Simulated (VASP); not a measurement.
Here is a VASP 6.6.1 calculation.

Contents of POSCAR:

```
HfS2
1.0
    3.6665989181      0.0000000000      0.0000000000
   -1.8332994590      3.1753678085      0.0000000000
    0.0000000000      0.0000000000      5.9371417321
Hf S
1 2
Direct
    0.0000000000      0.0000000000      0.0000000000
    0.3333333333      0.6666666667      0.2398138162
    0.6666666667      0.3333333333      0.7601861838
```

File INCAR.step1:

```
SYSTEM = HfS2
  PREC = Accurate
  ENCUT = 550
  ISMEAR = -1
  SIGMA = 0.02
  LREAL = .False.
  LASPH = .True.
  NELM = 200
  LNONCOLLINEAR = .True.
  MAGMOM = 0 0 0 0 0 0 0 0 0
  LSORBIT = .True.
  GGA_COMPAT = .False.
  LMAXMIX = 4
  NBANDS = 35
  GGA = PE
  ALGO = Normal
  EDIFF = 1E-5
  LWAVE = .True.
  LCHARG = .False.
```

Contents of INCAR.step2:

```
SYSTEM = HfS2
  PREC = Accurate
  ENCUT = 550
  EDIFF = 1E-6
  ISMEAR = -1
  SIGMA = 0.02
  LREAL = .False.
  LASPH = .True.
  NELM = 200
  ALGO = Normal
  ISIF = 2
  LWAVE = .False.
  LCHARG = .False.
  LNONCOLLINEAR = .True.
  MAGMOM = 0 0 0 0 0 0 0 0 0
  LORBIT = 11
  LSORBIT = .True.
  GGA_COMPAT = .False.
  LORBMOM = .True.
  LMAXMIX = 4
  METAGGA = R2SCAN
  LMIXTAU = .True.
  NBANDS = 35
  ISTART = 1
```

KPOINTS

```
Automatic mesh
0
Gamma
  12 12 4
  0 0 0
```

Potentials or basis: VASP PAW PBE potentials, release 64 (Hf_pv, S).

Command:

```sh
$ cat potpaw_PBE.64/Hf_pv/POTCAR potpaw_PBE.64/S/POTCAR > POTCAR
$ cp INCAR.step1 INCAR
$ mpirun -np 1 vasp_ncl > vasp.out
$ cp INCAR.step2 INCAR
$ mpirun -np 1 vasp_ncl > vasp.out
```

(1) What does it give for the net moment?

(2) Estimate the pressure.

(3) Predict the largest force.

Answers

(1) 0.00 μB per cell.

(2) -1.1 GPa.

(3) 0.117 eV/Å.

Caveat: the cell differs from its parent crystal (strain +1.0%); the PAW data sets were made with another functional, which shifts forces and pressure a little.

Run time: the r2SCAN single point with spin-orbit coupling behind this (3 atoms in its input) took 18 min of wall time on one MPI rank of virtual AMD Turin. The host was shared, so the time is rough.
